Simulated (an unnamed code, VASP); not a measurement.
## One calculation of LiNbO3, two programs

```
CELL_PARAMETERS angstrom
2.57510 1.48673 4.48312
-2.57510 1.48673 4.48312
0.00000 -2.97347 4.48312
ATOMIC_POSITIONS crystal
Li 0.27604 0.27604 0.27604
Li 0.77604 0.77604 0.77604
Nb 0.99587 0.99587 0.99587
Nb 0.49587 0.49587 0.49587
O 0.10053 0.36317 0.71370
O 0.71370 0.10053 0.36317
O 0.36317 0.71370 0.10053
O 0.21370 0.86317 0.60053
O 0.86317 0.60053 0.21370
O 0.60053 0.21370 0.86317
```

Change from the starting cell: z stretched by -3 %, ions relaxed.

Alike in both runs: functional PBE; k mesh 7 × 7 × 7; occupations fermi-dirac, width 0.02 eV; no spin polarisation.

The unnamed code relaxed the structure, and its values are those at the end. VASP's run is a single point on that final structure, the one shown.

```csv
,VASP,unnamed code
version,VASP 6.6.1,unnamed code
potentials or method,"VASP PAW PBE potentials, release 64 (Li_sv, Nb_sv, O)","plane-wave PAW, scalar-relativistic"
plane-wave cutoff (eV),520,420
valence electrons in the cell,68,68
```

|  | VASP | unnamed code | unnamed code less VASP |
| --- | --- | --- | --- |
| gap on the k mesh at the Fermi level (eV) | 3.59 | 3.60 | +0.015 |
| rms of the force components (eV/Å) | 0.009 | 0.005 | -0.0033 |

The functional is the same, so the differences come from potentials, cutoffs and numerics. The unnamed code's warnings: stress scf threshold loose.

Noted on VASP's run: the cutoff is under 1.25 times that of the potentials, so the pressure is a little rough.

Time and hardware:

|  | unnamed code | VASP |
| --- | --- | --- |
| wall time | 28 s | not given |
| run on | 4 threads | 1 core |
| processor | Intel Xeon Platinum 8259CL (Skylake/Cascade Lake) | AMD EPYC 9R45 (Zen 5) |
| launch command | `dft run input.yaml --threads 4 --pin off --max-ram 8192MiB --backend cpu --events-out ev --progress --plain --runs-dir out` | `mpirun -np 1 vasp_std > vasp.out` |

Each time is that of a single run on a host shared with other jobs, which can slow it. The unnamed code's time covers its whole relaxation, of 6 steps. The unnamed code was a development build.
